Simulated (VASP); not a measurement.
# Pb (Fm-3m) in VASP: single point with revPBE+D3(BJ)

Aim: the single point of Pb with revPBE+D3(BJ).

All numbers are computed with VASP 6.6.1; they aren't measurements. Logs are shortened: lines on timing, memory, paths and dates and some standing lists are left out, and cuts for length are marked.

### Step 1. The cell of the first run

The structure is cubic, space group Fm-3m (No. 225). The conventional cell has a = 4.930 Å, b = 4.930 Å, c = 4.930 Å, α = 90.00°, β = 90.00°, γ = 90.00°. Pb (site symmetry m-3m) has 12 Pb at 3.49 Å within 4.6 Å.

### Step 2. Single point, revPBE+D3(BJ)

Input file INCAR:

```
PREC = Accurate ; ENCUT = 500
EDIFF = 1E-6 ; ISMEAR = 0
SIGMA = 0.1 ; LREAL = F
LASPH = T ; NELM = 120
ALGO = Normal ; ISIF = 2
LWAVE = F ; LCHARG = F
GGA = RE ; IVDW = 12
NBANDS = 13 ; GGA_COMPAT = F
```

Input file KPOINTS:

```
Automatic mesh
0
Gamma
  6 6 6
```

Input file POSCAR:

```
Pb
1.0
    0.0000000000      2.4650000000      2.4650000000
    2.4650000000      0.0000000000      2.4650000000
    2.4650000000      2.4650000000      0.0000000000
Pb
1
Direct
    0.0000000000      0.0000000000      0.0000000000
```

Potentials or basis: VASP PAW PBE potentials, release 64 (Pb_d).

Launch:

```console
$ cat potpaw_PBE.64/Pb_d/POTCAR > POTCAR
$ mpirun -np 1 vasp_std > vasp.out
```

OUTCAR:

```text
PREC = Accurate
   ENCUT = 500
   EDIFF = 1E-6
   ISMEAR = 0
   LREAL = F
   LASPH = T
   NELM = 120
   ISIF = 2
   GGA = RE
   IVDW = 12
 IVDW          = 12

 ion  position               nearest neighbor table
   1  0.000  0.000  0.000-

  LATTYP: Found a face centered cubic cell.
 ALAT       =     4.9300000000

  Lattice vectors:

 A1 = (   0.0000000000,   2.4650000000,   2.4650000000)
 A2 = (   2.4650000000,   0.0000000000,   2.4650000000)
 A3 = (   2.4650000000,   2.4650000000,   0.0000000000)

Analysis of symmetry for initial positions (statically):
=====================================================================
 Subroutine PRICEL returns:
 Original cell was already a primitive cell.

 Routine SETGRP: Setting up the symmetry group for a
 face centered cubic supercell.

 Subroutine GETGRP returns: Found 48 space group operations
 (whereof 48 operations were pure point group operations)
 out of a pool of 48 trial point group operations.

The static configuration has the point symmetry O_h .

Analysis of symmetry for dynamics (positions and initial velocities):
=====================================================================
 Subroutine PRICEL returns:
 Original cell was already a primitive cell.

 Routine SETGRP: Setting up the symmetry group for a
 face centered cubic supercell.

 Subroutine GETGRP returns: Found 48 space group operations
 (whereof 48 operations were pure point group operations)
 out of a pool of 48 trial point group operations.

The dynamic configuration has the point symmetry O_h .

 Subroutine INISYM returns: Found 48 space group operations
 (whereof 48 operations are pure point group operations),
 and found     1 'primitive' translations

----------------------------------------------------------------------------------------

                                     Primitive cell

  volume of cell :      29.9558

  direct lattice vectors                    reciprocal lattice vectors
     0.000000000  2.465000000  2.465000000    -0.202839757  0.202839757  0.202839757
     2.465000000  0.000000000  2.465000000     0.202839757 -0.202839757  0.202839757
     2.465000000  2.465000000  0.000000000     0.202839757  0.202839757 -0.202839757

  length of vectors
     3.486036431  3.486036431  3.486036431     0.351328764  0.351328764  0.351328764

  position of ions in fractional coordinates (direct lattice)
     0.000000000  0.000000000  0.000000000

  ion indices of the primitive-cell ions
   primitive index   ion index
                 1           1

[... 71 lines left out ...]
   TEBEG  =    0.0;   TEEND  =   0.0 temperature during run
   PSTRESS=    0.0 pullay stress
   NELECT =      14.0000    total number of electrons
   NUPDOWN=      -1.0000    fix difference up-down
   EMIN   =  10.00;   EMAX   =-10.00  energy-range for DOS
   EFERMI =   0.00;   METHOD = LEGACY
   ISMEAR =     0;   SIGMA  =   0.10  broadening in eV -4-tet -1-fermi 0-gaus
   EFERMI_NEDOS =   21; number of points for ismear=-14 and -15
   IALGO  =     38    algorithm
   IMIX   =      4    mixing-type and parameters
     AMIX     =   0.40;   BMIX     =  1.00
     AMIX_MAG =   1.60;   BMIX_MAG =  1.00
  volume/ion in A,a.u.               =      29.96       202.15
  Fermi-wavevector in a.u.,A,eV,Ry     =   1.270449  2.400801 21.960358  1.614041
  Thomas-Fermi vector in A             =   2.403436
   LORBIT       =      0    0 simple, 1 ext, 2 COOP (PROOUT), +10 PAW based schemes
   GGA     = RE    functional components
   LHFCALC =     F    Hartree Fock is set to
   AEXX    =    0.0000 exact exchange contribution
   IVDW    =    12    specifies the selected vdW correction
   LEPSILON=     F    determine dielectric tensor
   LRPA    =     F    only Hartree local field effects (RPA)
 non-spin polarized calculation
 Gauss-broadening in eV      SIGMA  =   0.10
  energy-cutoff  :      500.00
  volume of cell :       29.96
 maximum number of plane-waves:       778
 NGX is ok and might be reduce to    28

 number of electron      13.9999999 magnetization

 Free energy of the ion-electron system (eV)
  ---------------------------------------------------
  ext. energy  EPLUGINS =         0.00000000
  ---------------------------------------------------
  free energy    TOTEN  =        -3.10721111 eV

  energy without entropy =       -3.10255309  energy(sigma->0) =       -3.10488210

 E-fermi :   7.6728     XC(G=0): -10.1622

 val. band max:        7.5321022588   @ k =   0.3333   0.3333   0.0000
 cond. band min:       7.7458647801   @ k =   0.3333   0.1667   0.0000
 fundamental gap:      0.2137625212
 Fermi energy:         7.6727907975

 k-point     1 :       0.0000    0.0000    0.0000
  band No.  band energies     occupation
      1      -9.5913      2.00000
      2      -9.5913      2.00000
      3      -9.5913      2.00000
      4      -9.4513      2.00000
      5      -9.4513      2.00000
      6      -4.3088      2.00000
      7      15.0562      0.00000
      8      15.0562      0.00000
      9      15.0562      0.00000
     10      17.2599      0.00000
     11      19.0141      0.00000
     12      20.0819      0.00000
     13      20.0819      0.00000
[... 226 lines left out ...]
  band No.  band energies     occupation
      1      -9.6482      2.00000
      2      -9.6124      2.00000
      3      -9.4050      2.00000
      4      -9.3776      2.00000
      5      -9.2727      2.00000
      6       0.9201      2.00000
      7       5.0866      2.00000
      8       7.4433      1.99883
      9       8.1033      0.00000
     10      16.3966      0.00000
     11      17.2513      0.00000
     12      22.4043      0.00000
     13      22.8374      0.00000

------------------------ aborting loop because EDIFF is reached ----------------------------------------

 Edisp (eV)   -0.74409

 E8    (eV) :    -0.5543

  FORCE on cell =-STRESS in cart. coord.  units (eV):
  Direction    XX          YY          ZZ          XY          YZ          ZX
  --------------------------------------------------------------------------------------
  -------------------------------------------------------------------------------------
  Total       0.18394     0.18394     0.18394    -0.00000    -0.00000     0.00000
  in kB       9.83814     9.83814     9.83814    -0.00000    -0.00000     0.00000
  external pressure =        9.84 kB  Pullay stress =        0.00 kB

 VOLUME and BASIS-vectors are now :
 -----------------------------------------------------------------------------
  energy-cutoff  :      500.00
  volume of cell :       29.96
      direct lattice vectors                 reciprocal lattice vectors
     0.000000000  2.465000000  2.465000000    -0.202839757  0.202839757  0.202839757
     2.465000000  0.000000000  2.465000000     0.202839757 -0.202839757  0.202839757
     2.465000000  2.465000000  0.000000000     0.202839757  0.202839757 -0.202839757

 POSITION                                       TOTAL-FORCE (eV/Angst)
 -----------------------------------------------------------------------------------
      0.00000      0.00000      0.00000         0.000000      0.000000      0.000000
 -----------------------------------------------------------------------------------
    total drift:                               -0.000000     -0.000000     -0.000000

  FREE ENERGIE OF THE ION-ELECTRON SYSTEM (eV)
  ---------------------------------------------------
  free  energy   TOTEN  =        -3.8513053122 eV

  energy  without entropy=       -3.8466472939  energy(sigma->0) =       -3.84897630
```

It took 6.3 s on 1 thread of Intel Xeon 8481C, shared host; peak memory 0.16 GiB.

Results:

| Quantity | Value |
| --- | --- |
| Free energy | -3.8513 eV |
| Pressure | 1.0 GPa |
| Band gap on the k mesh | zero (bands 7 and 8 overlap by 9.11 eV) |
| Dispersion energy per atom | -0.744 eV |

Caveat: the k points lie up to 0.37 Å⁻¹ apart, too coarse for converged energies and pressures of a metal; the PAW data sets were made with another functional, which shifts forces and pressure a little; spin-orbit coupling is left out, which moves the levels of the heavy elements.

The gap in the log of VASP goes by the Fermi energy; the results here count the filled bands.